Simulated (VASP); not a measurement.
The system is B16N16O (a cell with a defect).

```
B N O
1.0
    -3.62411    3.62411   -3.62411
     3.62411    3.62411    3.62411
     3.62411   -3.62411   -3.62411
B N O
16 16 1
Direct
  0.00980 0.00079 0.99970
  0.00980 0.25611 0.74438
  0.99034 0.49106 0.48998
  0.99034 0.74638 0.23465
  0.24419 0.98799 0.73159
  0.24499 0.24322 0.47954
  0.23237 0.51938 0.26298
  0.24499 0.73595 0.98681
  0.50007 0.00561 0.49239
  0.50007 0.21280 0.21653
  0.50007 0.47293 0.95640
  0.50007 0.74879 0.74921
  0.75515 0.99102 0.24189
  0.75595 0.24387 0.98747
  0.75515 0.49829 0.73462
  0.76777 0.78708 0.53068
  0.00007 0.99506 0.23866
  0.01623 0.25680 0.00040
  0.00007 0.49506 0.73866
  0.98391 0.74064 0.48424
  0.24435 0.97425 0.97850
  0.24435 0.23490 0.71785
  0.23974 0.50062 0.49940
  0.23974 0.75580 0.24422
  0.50007 0.99584 0.73943
  0.50007 0.25086 0.48012
  0.50007 0.41137 0.15496
  0.50007 0.73652 0.99446
  0.76040 0.01613 0.50454
  0.75579 0.22997 0.23422
  0.75579 0.49062 0.97357
  0.76040 0.76095 0.75973
  0.50007 0.59199 0.33559
```

Program: VASP 6.6.1. Alike in all runs: task single point; no spin polarisation; cell as given; k mesh 1 × 1 × 1, shifted; smearing fermi-dirac 0.01 eV.

Question: Order these runs on this cell by their band gap on the k mesh, lowest first.
A. level LDA; potentials or basis VASP PAW LDA potentials, release 64 (B, N, O); cutoff (eV) 520
B. level r2SCAN; potentials or basis VASP PAW PBE potentials, release 64 (B, N, O); cutoff (eV) 580
C. level HSE06; potentials or basis VASP PAW PBE potentials, release 64 (B, N, O); cutoff (eV) 520; grid for exact exchange (PRECFOCK) Fast; share of exact exchange 0.25; screening parameter 0.2079 1/Å

Answer: A (4.75 eV), B (5.46 eV), C (6.65 eV).

Caveats: all runs use coarse meshes.

A k mesh can miss the band edges.

Wall times with 33 atoms in the input: LDA single point, 56 s on one MPI rank of Intel Xeon (Emerald Rapids); HSE06 single point, 4.1 min on one MPI rank of Intel Xeon 8481C; r2SCAN single point, 5.1 min on one MPI rank of Intel Xeon 8481C. Launch command: `mpirun -np 1 vasp_std > vasp.out`. This isn't a like-for-like benchmark. The hosts were shared, so the times are rough.
